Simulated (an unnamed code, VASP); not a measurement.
Two plane-wave programs on Cu

INCAR

```
ALGO = Normal ; EDIFF = 1E-6
ENCUT = 520 ; GGA = CA
ISIF = 2 ; ISMEAR = 0
LASPH = T ; LCHARG = F
LREAL = F ; LWAVE = F
NBANDS = 12 ; NELM = 100
PREC = Accurate ; SIGMA = 0.15
```

KPOINTS

```
k-points
0
Gamma
  24 24 24
```

Contents of POSCAR:

```
Cu
1.0
   -1.3470155084      1.3470155084      1.3854054504
    1.3470155084     -1.3470155084      1.3854054504
    1.3470155084      1.3470155084     -1.3854054504
Cu
1
Direct
    0.0000000000      0.0000000000      0.0000000000
```

Input for the unnamed code:

```yaml
crystal:
  lattice:
    - [-1.3470155084, 1.3470155084, 1.3854054504]
    - [1.3470155084, -1.3470155084, 1.3854054504]
    - [1.3470155084, 1.3470155084, -1.3854054504]
  atoms:
    - { symbol: Cu, position: [0.0, 0.0, 0.0] }
basis:
  ecutwfc: 520.0
kpoints:
  mp_grid: { grid: [24, 24, 24] }
hamiltonian:
  xc: lda
  pseudopotentials: { kind: paw, paw: { folder: soft_1 } }
scf:
  occupations: { method: gaussian, width: 0.15 }
output:
  forces: true
  stress: true
  eigenvalues: true
```

Alike in both runs: task single point; functional LDA; k mesh 24 × 24 × 24; occupations gaussian, width 0.15 eV; no spin polarisation.

|  | VASP | unnamed code |
| --- | --- | --- |
| version | VASP 6.6.1 | unnamed code |
| potentials or method | VASP PAW LDA potentials, release 64 (Cu) | scalar-relativistic, plane waves, PAW |
| plane-wave cutoff (eV) | 520 | 520 |
| valence electrons in the cell | 11 | 19 |

```tsv
	VASP	unnamed code	unnamed code less VASP
gap on the k mesh at the Fermi level (eV)	none	none	-
pressure (GPa)	20.0	19.0	-1.00
traceless stress, the component that is largest in VASP (GPa)	0.24	0.25	+0.007
```

The unnamed code warns that its potentials were made for another functional, while VASP's fit it. LDA's correlation is that of Perdew and Zunger in VASP and of Perdew and Wang (1992) in the unnamed code. A gap of «none» marks a metal or a gap that the smearing closes. VASP's potentials hold 11 valence electrons a cell and the unnamed code's 19, so a difference there can come from the potentials and not from the codes.

Time and hardware:

- unnamed code: 3.6 s of wall time on 1 thread of an AMD EPYC 9R45 (Zen 5), started by `dft run input.yaml --threads 1 --pin off --max-ram 2048MiB --backend cpu --events-out ev --progress --plain --runs-dir out`.

Each time is that of a single run on a shared host, so it is rough. A time includes anything else that the run computed. The unnamed code was a development build. These times show the scale of the cost.
